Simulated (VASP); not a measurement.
**PtSe2: single point with LDA**

Crystal: PtSe2.

```
Pt Se
1.0
     1.82050    1.05106    5.48450
    -1.82050    1.05106    5.48450
     0.00000   -2.10213    5.48450
Pt Se
1 2
Direct
  0.99924 0.99924 0.99924
  0.42198 0.42198 0.42198
  0.24545 0.24545 0.24545
```

* Program: VASP 6.6.1
* Task: single point
* Functional: LDA
* Potentials or basis: VASP PAW LDA potentials, release 64 (Pt, Se)
* Cutoff: 500 eV
* k mesh: 4 × 4 × 4
* Occupations: fermi-dirac, width 0.02 eV
* Spin: no spin polarisation

* Pressure: -3.4 GPa
* Largest force: 0.057 eV/Å
* Band gap on the k mesh: zero (bands 11 and 12 overlap by 0.94 eV)

Forces on the atoms (eV/Å):
```
Pt   0.000  0.000  0.023
Se   0.000  0.000 -0.057
Se   0.000  0.000  0.034
```

Stress tensor (GPa, compression positive):
```
-3.63  0.00  0.00
 0.00 -3.63  0.00
 0.00  0.00 -2.95
```

Levels at points of the mesh, in eV from the Fermi level:
| k point | band 9 | band 10 | band 11 | band 12 | band 13 | band 14 |
| --- | --- | --- | --- | --- | --- | --- |
| (0.00, 0.00, 0.00) | 0.12 | 0.12 | 0.66 | 0.91 | 0.91 | 2.31 |
| (0.50, 0.00, 0.00) | -2.41 | -2.12 | -1.43 | 0.64 | 0.99 | 3.35 |
| (0.50, 0.50, 0.00) | -2.72 | -2.09 | -1.92 | 0.32 | 1.80 | 4.05 |
| (0.50, 0.50, 0.50) | -2.10 | 0.39 | 0.39 | 0.67 | 0.67 | 3.18 |

Run time: 66 s on 1 thread of Intel Xeon 8481C (shared host), peak memory 0.24 GiB.

Caveat: the k points lie up to 0.51 Å⁻¹ apart, too coarse for converged energies and pressures of a metal; spin-orbit coupling is left out, which moves the levels of the heavy elements.
